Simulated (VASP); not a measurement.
Set up this calculation in VASP 6.6.1, as the native input.

```
Task                   : single point
Functional             : PBE
Potentials or basis    : VASP PAW PBE potentials, release 64 (Cr_pv, Si, S)
Cutoff                 : 500 eV
k mesh                 : 4 × 4 × 4
Occupations            : gaussian, width 0.15 eV
Spin                   : collinear spin, ferromagnetic start
Starting moments       : [3.0, 0.0, 0.0] μB
Dipole correction      : no
Further INCAR settings : ALGO = Normal; EDIFF = 1e-06; NBANDS = 22
```

The structure of CrSiS lies in POSCAR:

```
CrSiS
1.0
    3.9777993590      0.0000000000      0.0000000000
   -1.9888996795      3.4448752961      0.0000000000
    0.0000000000      0.0000000000      3.0177827819
Cr Si S
1 1 1
Direct
    0.3333333333      0.6666666667      0.0000000000
    0.6666666667      0.3333333333      0.5000000000
    0.0000000000      0.0000000000      0.0000000000
```

The cell was generated, and may not be a known phase.

One way to write it, as run:

INCAR

```
  ALGO = Normal
  EDIFF = 1E-6
  ENCUT = 500
  GGA = PE
  GGA_COMPAT = False
  ISIF = 2
  ISMEAR = 0
  ISPIN = 2
  LASPH = True
  LCHARG = False
  LMAXMIX = 4
  LORBIT = 11
  LREAL = False
  LWAVE = False
  MAGMOM = 3 0 0
  NBANDS = 22
  NELM = 200
  PREC = Accurate
  SIGMA = 0.15
```

KPOINTS

```
k-points
0
Gamma
  4 4 4
```

Potentials or basis: VASP PAW PBE potentials, release 64 (Cr_pv, Si, S).

The run is started by

```bash
$ cat potpaw_PBE.64/Cr_pv/POTCAR potpaw_PBE.64/Si/POTCAR potpaw_PBE.64/S/POTCAR > POTCAR
$ mpirun -np 1 vasp_std > vasp.out
```

It gave:

```yaml
Pressure: 0.0 GPa
Net_moment: 1.75 μB per cell
Site_moments: Cr +1.76; Si -0.07; S -0.03 μB
Valence_electrons_inside_the_program's_atomic_spheres: Cr 10.86; Si 1.53; S 3.67
```

Caveat: the k points lie up to 0.52 Å⁻¹ apart; a cell with one magnetic atom can't hold antiferromagnetic order, which such compounds often take.

Wall time 32 s on 1 thread of Intel(R) Xeon(R) Processor (Emerald Rapids) (shared host), peak memory 0.18 GiB.
